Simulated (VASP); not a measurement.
Write the native input for VASP 6.6.1 that does the following.

| Item | Value |
| --- | --- |
| Task | single point |
| Functional | PBE-based screened hybrid with 20 % exact exchange |
| Potentials or basis | VASP PAW PBE potentials, release 64 (N) |
| Cutoff | 520 eV |
| k mesh | 4 × 4 × 2 |
| Occupations | gaussian, width 0.01 eV |
| Spin | no spin polarisation |
| Dipole correction | no |
| Grid for exact exchange (PRECFOCK) | Normal |
| Share of exact exchange | 0.2 |
| Further INCAR settings | ALGO = Normal; EDIFF = 1e-07; NBANDS = 18 |
| Screening parameter | 0.1 1/Å |

The system is N.

```xyz
4
Lattice="3.9610 0.0000 0.0000 0.0000 3.9610 0.0000 0.0000 0.0000 5.1332" Properties=species:S:1:pos:R:3 pbc="T T T"
N     3.5744    3.5744    0.0000
N     2.3671    1.5939    2.5666
N     0.3866    0.3866    0.0000
N     1.5939    2.3671    2.5666
```

The input as run:

POSCAR

```
N
1.0
    3.9609755119      0.0000000000      0.0000000000
    0.0000000000      3.9609755119      0.0000000000
    0.0000000000      0.0000000000      5.1331776349
N
4
Direct
    0.9024068522      0.9024068522      0.0000000000
    0.5975931478      0.4024068522      0.5000000000
    0.0975931478      0.0975931478      0.0000000000
    0.4024068522      0.5975931478      0.5000000000
```

INCAR.step1

```
SYSTEM = N
PREC = Accurate
ENCUT = 520
EDIFF = 1E-5
ISMEAR = 0
SIGMA = 0.01
LREAL = .False.
LASPH = .True.
NELM = 60
ALGO = Normal
ISIF = 2
LWAVE = .True.
NBANDS = 18
GGA = PE
```

INCAR.step2

```
SYSTEM = N
PREC = Accurate
ENCUT = 520
EDIFF = 1E-7
ISMEAR = 0
SIGMA = 0.01
LREAL = .False.
LASPH = .True.
NELM = 60
ALGO = Normal
ISIF = 2
LWAVE = .False.
LCHARG = .True.
GGA = PE
LHFCALC = .True.
AEXX = 0.2
HFSCREEN = 0.1
PRECFOCK = Normal
LELF = .True.
LVHAR = .True.
NBANDS = 18
ISTART = 1
```

KPOINTS

```
Automatic mesh
0
Gamma
  4 4 2
  0 0 0
```

Potentials or basis: VASP PAW PBE potentials, release 64 (N).

Launch:

```sh
$ cat potpaw_PBE.64/N/POTCAR > POTCAR
$ cp INCAR.step1 INCAR
$ mpirun -np 1 vasp_std > vasp.out
$ cp INCAR.step2 INCAR
$ mpirun -np 1 vasp_std > vasp.out
```

Results of the run:

```yaml
Pressure: 3.2 GPa
Largest_force: 1.784 eV/Å
Band_gap_on_the_k_mesh: 8.93 eV (least direct gap 9.18 eV)
```

Caveat: the k points lie up to 0.61 Å⁻¹ apart; the standard files for N, O and F lose accuracy on very short bonds; this functional lacks dispersion, which holds the molecules together, so the pressure and a relaxed volume are unreliable; the PAW data sets were made with another functional, which shifts forces and pressure a little.

Wall time 6.5 min on 1 thread of AMD EPYC 7R13 Processor (Zen 3), with other jobs on the host, peak memory 0.25 GiB.
